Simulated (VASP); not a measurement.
# Sb (R-3m) in VASP: single point with PBEsol+D3(BJ)

Aim: the single point of Sb with PBEsol+D3(BJ).

Everything below comes from runs of VASP 6.6.1. Logs are shortened: lines on timing, memory, paths and dates and some standing lists are left out, and cuts for length are marked.

### Step 1. The cell of the first run

The structure is trigonal, space group R-3m (No. 166). Conventional cell: a = 3.839 Å, b = 3.839 Å, c = 12.055 Å, α = 90.00°, β = 90.00°, γ = 120.00°. Sb (site symmetry -3m) has 12 Sb at 3.84 to 4.59 Å within 5.0 Å.

### Step 2. Single point, PBEsol+D3(BJ)

The input, INCAR:

```
PREC = Accurate
ENCUT = 500
EDIFF = 1E-6
ISMEAR = -1
SIGMA = 0.15
LREAL = F
LASPH = T
NELM = 120
ALGO = Normal
ISIF = 2
LWAVE = F
LCHARG = F
GGA = PS
IVDW = 12
NBANDS = 8
GGA_COMPAT = F
```

The input, KPOINTS:

```
Automatic mesh
0
Gamma
  7 7 7
```

The input, POSCAR:

```
Sb
1.0
    1.9195380000      1.1082460000      4.0183130000
   -1.9195380000      1.1082460000      4.0183130000
    0.0000000000     -2.2164910000      4.0183130000
Sb
1
Direct
    0.5000000000      0.5000000000      0.5000000000
```

Potentials or basis: VASP PAW PBE potentials, release 64 (Sb).

Started as:

```bash
> cat potpaw_PBE.64/Sb/POTCAR > POTCAR
> mpirun -np 1 vasp_std > vasp.out
```

OUTCAR:

```text
PREC = Accurate
   ENCUT = 500
   EDIFF = 1E-6
   ISMEAR = -1
   LREAL = F
   LASPH = T
   NELM = 120
   ISIF = 2
   GGA = PS
   IVDW = 12
 IVDW          = 12

 ion  position               nearest neighbor table
   1  0.500  0.500  0.500-

  LATTYP: Found a trigonal (rhomboedric) cell.
 ALAT       =     4.5890821191
 COS(alpha) =     0.6500775832

  Lattice vectors:

 A1 = (   1.9195380000,   1.1082460000,   4.0183130000)
 A2 = (  -1.9195380000,   1.1082460000,   4.0183130000)
 A3 = (   0.0000000000,  -2.2164910000,   4.0183130000)

Analysis of symmetry for initial positions (statically):
=====================================================================
 Subroutine PRICEL returns:
 Original cell was already a primitive cell.

 Routine SETGRP: Setting up the symmetry group for a
 trigonal (rhombohedral) supercell.

 Subroutine GETGRP returns: Found 12 space group operations
 (whereof 12 operations were pure point group operations)
 out of a pool of 12 trial point group operations.

The static configuration has the point symmetry D_3d.

Analysis of symmetry for dynamics (positions and initial velocities):
=====================================================================
 Subroutine PRICEL returns:
 Original cell was already a primitive cell.

 Routine SETGRP: Setting up the symmetry group for a
 trigonal (rhombohedral) supercell.

 Subroutine GETGRP returns: Found 12 space group operations
 (whereof 12 operations were pure point group operations)
 out of a pool of 12 trial point group operations.

The dynamic configuration has the point symmetry D_3d.

 Subroutine INISYM returns: Found 12 space group operations
 (whereof 12 operations are pure point group operations),
 and found     1 'primitive' translations

----------------------------------------------------------------------------------------

                                     Primitive cell

  volume of cell :      51.2894

  direct lattice vectors                    reciprocal lattice vectors
     1.919538000  1.108246000  4.018313000     0.260479345  0.150387835  0.082953539
    -1.919538000  1.108246000  4.018313000    -0.260479345  0.150387835  0.082953539
     0.000000000 -2.216491000  4.018313000     0.000000000 -0.300775670  0.082953576

  length of vectors
     4.589082119  4.589082119  4.589081795     0.312005256  0.312005256  0.312005288

  position of ions in fractional coordinates (direct lattice)
     0.500000000  0.500000000  0.500000000

  ion indices of the primitive-cell ions
   primitive index   ion index
                 1           1

----------------------------------------------------------------------------------------

 KPOINTS: Automatic mesh

Automatic generation of k-mesh.
 Grid dimensions read from file:
 generate k-points for:    7    7    7

 Generating k-lattice:

  Cartesian coordinates                     Fractional coordinates (reciprocal lattice)
     0.037211335  0.021483976  0.011850506     0.142857143  0.000000000 -0.000000000
    -0.037211335  0.021483976  0.011850506     0.000000000  0.142857143 -0.000000000
     0.000000000 -0.042967953  0.011850511    -0.000000000 -0.000000000  0.142857143

  Length of vectors
     0.044572179  0.044572179  0.044572184

  Shift w.r.t. Gamma in fractional coordinates (k-lattice)
     0.000000000  0.000000000  0.000000000

 Subroutine IBZKPT returns following result:
 ===========================================

 Found     44 irreducible k-points:

 Following reciprocal coordinates:
            Coordinates               Weight
  0.000000  0.000000  0.000000      1.000000
  0.142857 -0.000000  0.000000      6.000000
  0.285714 -0.000000 -0.000000      6.000000
  0.428571  0.000000  0.000000      6.000000
  0.142857  0.142857  0.000000      6.000000
  0.285714  0.142857 -0.000000     12.000000
[... 16 lines left out ...]
  0.285714  0.285714  0.142857      6.000000
  0.428571  0.285714  0.142857     12.000000
 [... further k-points ...]
   k-points           NKPTS =     44   k-points in BZ     NKDIM =     44   number of bands    NBANDS=      8
   number of dos      NEDOS =    301   number of ions     NIONS =      1
   total plane-waves  NPLWV =  46656
   dimension x,y,z NGX =    36 NGY =   36 NGZ =   36
   dimension x,y,z NGXF=    72 NGYF=   72 NGZF=   72
   ions per type =               1
   NGX,Y,Z   is equivalent  to a cutoff of  13.04, 13.04, 13.04 a.u.
   NGXF,Y,Z  is equivalent  to a cutoff of  26.08, 26.08, 26.08 a.u.
 SYSTEM =  unknown system
   PREC   = accura    normal or accurate (medium, high low for compatibility)
   ISTART =      0    job   : 0-new  1-cont  2-samecut
   ICHARG =      2    charge: 1-file 2-atom 10-const
   ISPIN  =      1    spin polarized calculation?
   LNONCOLLINEAR =      F non collinear calculations
   LSORBIT =      F    spin-orbit coupling
   LASPH  =      T    aspherical Exc in radial PAW
   ENCUT  =  500.0 eV  36.75 Ry    6.06 a.u.   8.37  8.37  8.37*2*pi/ulx,y,z
   NELM   =    120;   NELMIN=  2; NELMDL= -5     # of ELM steps
   EDIFF  = 0.1E-05   stopping-criterion for ELM
   LREAL  =      F    real-space projection
   EDIFFG = 0.1E-04   stopping-criterion for IOM
   NSW    =      0    number of steps for IOM
   IBRION =     -1    ionic relax: 0-MD 1-quasi-New 2-CG
   NFREE  =      0    steps in history (QN), initial steepest desc. (CG)
   ISIF   =      2    stress and relaxation
   ISYM   =      2    0-nonsym 1-usesym 2-fastsym
   POTIM  = 0.5000    time-step for ionic-motion
   TEBEG  =    0.0;   TEEND  =   0.0 temperature during run
   PSTRESS=    0.0 pullay stress
   NELECT =       5.0000    total number of electrons
   NUPDOWN=      -1.0000    fix difference up-down
   EMIN   =  10.00;   EMAX   =-10.00  energy-range for DOS
   EFERMI =   0.00;   METHOD = LEGACY
   ISMEAR =    -1;   SIGMA  =   0.15  broadening in eV -4-tet -1-fermi 0-gaus
   EFERMI_NEDOS =   21; number of points for ismear=-14 and -15
   IALGO  =     38    algorithm
   IMIX   =      4    mixing-type and parameters
     AMIX     =   0.40;   BMIX     =  1.00
     AMIX_MAG =   1.60;   BMIX_MAG =  1.00
  volume/ion in A,a.u.               =      51.29       346.12
  Fermi-wavevector in a.u.,A,eV,Ry     =   0.753452  1.423818  7.723890  0.567690
  Thomas-Fermi vector in A             =   1.850895
   LORBIT       =      0    0 simple, 1 ext, 2 COOP (PROOUT), +10 PAW based schemes
   GGA     = PS    functional components
   LHFCALC =     F    Hartree Fock is set to
   AEXX    =    0.0000 exact exchange contribution
   IVDW    =    12    specifies the selected vdW correction
   LEPSILON=     F    determine dielectric tensor
   LRPA    =     F    only Hartree local field effects (RPA)
 non-spin polarized calculation
  energy-cutoff  :      500.00
  volume of cell :       51.29
 maximum number of plane-waves:      1315
 NGX is ok and might be reduce to    36
   NGX = 17   NGY = 17   NGZ = 17

 number of electron       5.0000000 magnetization

 Free energy of the ion-electron system (eV)
  ---------------------------------------------------
  ext. energy  EPLUGINS =         0.00000000
  ---------------------------------------------------
  free energy    TOTEN  =        -3.05107108 eV

  energy without entropy =       -2.93890368  energy(sigma->0) =       -2.99498738

 E-fermi :   1.9941     XC(G=0):  -7.7135

 val. band max:        1.9890316798   @ k =   0.2857   0.2857   0.0000
 cond. band min:       2.0002768942   @ k =  -0.4286   0.4286   0.0000
 fundamental gap:      0.0112452144
 Fermi energy:         1.9941430944

 k-point     1 :       0.0000    0.0000    0.0000
  band No.  band energies     occupation
      1      -7.6706      2.00000
      2       2.4669      0.08205
      3       4.7860      0.00000
      4       4.7860      0.00000
      5       6.6030      0.00000
      6       9.7332      0.00000
      7      11.3673      0.00000
      8      11.3673      0.00000

 k-point     2 :       0.1429   -0.0000    0.0000
  band No.  band energies     occupation
      1      -7.4557      2.00000
      2       2.4597      0.08592
      3       3.3289      0.00027
      4       4.4838      0.00000
      5       7.1025      0.00000
      6       9.8940      0.00000
      7      10.9613      0.00000
      8      11.9075      0.00000

 k-point     3 :       0.2857   -0.0000   -0.0000
  band No.  band energies     occupation
      1      -6.8764      2.00000
      2       0.9740      1.99778
      3       2.6644      0.02268
      4       3.9271      0.00001
      5       7.6245      0.00000
      6       9.1689      0.00000
      7      10.1454      0.00000
      8      11.6550      0.00000

 k-point     4 :       0.4286    0.0000    0.0000
  band No.  band energies     occupation
      1      -6.2419      2.00000
      2      -0.6022      2.00000
      3       2.8000      0.00924
      4       3.5582      0.00006
      5       7.3161      0.00000
      6       8.7406      0.00000
      7      10.8005      0.00000
      8      11.1075      0.00000

 k-point     5 :       0.1429    0.1429    0.0000
  band No.  band energies     occupation
      1      -7.4286      2.00000
      2       2.1578      0.50290
      3       3.4243      0.00014
      4       4.3600      0.00000
      5       7.5140      0.00000
      6       9.5759      0.00000
      7      10.9314      0.00000
      8      11.5760      0.00000
[... 177 lines left out ...]
 k-point    22 :      -0.1429    0.1429    0.1429
  band No.  band energies     occupation
      1      -6.8941      2.00000
      2       1.1949      1.99034
      3       2.7082      0.01698
      4       3.7805      0.00001
      5       7.8328      0.00000
      6       8.4272      0.00000
      7       9.1288      0.00000
      8      12.3793      0.00000

 k-point    23 :       0.2857    0.2857    0.1429
  band No.  band energies     occupation
      1      -7.2647      2.00000
      2       0.8928      1.99871
      3       3.4293      0.00014
      4       4.2299      0.00000
      5       9.1549      0.00000
      6       9.3813      0.00000
      7      11.2631      0.00000
      8      11.6740      0.00000

 k-point    24 :       0.4286    0.2857    0.1429
  band No.  band energies     occupation
      1      -6.8315      2.00000
      2       0.8376      1.99910
      3       1.9260      1.22320
      4       3.4648      0.00011
      5       8.8218      0.00000
      6       9.7675      0.00000
      7      11.1040      0.00000
      8      11.8845      0.00000

 [... further k-points ...]

------------------------ aborting loop because EDIFF is reached ----------------------------------------

 Edisp (eV)   -0.29810

 E8    (eV) :    -0.2044

  FORCE on cell =-STRESS in cart. coord.  units (eV):
  Direction    XX          YY          ZZ          XY          YZ          ZX
  --------------------------------------------------------------------------------------
  -------------------------------------------------------------------------------------
  Total      -3.51003    -3.51003    -2.15920     0.00000    -0.00000     0.00000
  in kB    -109.64612  -109.64609   -67.44896     0.00000    -0.00001     0.00000
  external pressure =      -95.58 kB  Pullay stress =        0.00 kB

 VOLUME and BASIS-vectors are now :
 -----------------------------------------------------------------------------
  energy-cutoff  :      500.00
  volume of cell :       51.29
      direct lattice vectors                 reciprocal lattice vectors
     1.919538000  1.108246000  4.018313000     0.260479345  0.150387835  0.082953539
    -1.919538000  1.108246000  4.018313000    -0.260479345  0.150387835  0.082953539
     0.000000000 -2.216491000  4.018313000     0.000000000 -0.300775670  0.082953576

 POSITION                                       TOTAL-FORCE (eV/Angst)
 -----------------------------------------------------------------------------------
      0.00000      0.00000      6.02747        -0.000000      0.000000      0.000000
 -----------------------------------------------------------------------------------
    total drift:                               -0.000000     -0.000000      0.000000

  FREE ENERGIE OF THE ION-ELECTRON SYSTEM (eV)
  ---------------------------------------------------
  free  energy   TOTEN  =        -3.3491671082 eV

  energy  without entropy=       -3.2369997088  energy(sigma->0) =       -3.29308341
```

Run time: 19 s. Hardware: 1 thread of Intel Xeon Platinum 8375C at 2.90GHz (Ice Lake), shared host; peak memory 0.2 GiB.

What came out:

```
Free energy                : -3.3492 eV
Pressure                   : -9.6 GPa
Dispersion energy per atom : -0.298 eV
```

Levels at points of the mesh, in eV from the Fermi level:
```csv
k point,band 1,band 2,band 3,band 4,band 5
"(0.00, 0.00, 0.00)",-9.66,0.47,2.79,2.79,4.61
```

Caveat: the PAW data sets were made with another functional, which shifts forces and pressure a little; spin-orbit coupling is left out, which moves the levels of the heavy elements; pairwise dispersion overbinds metals, which lowers pressure and volume.
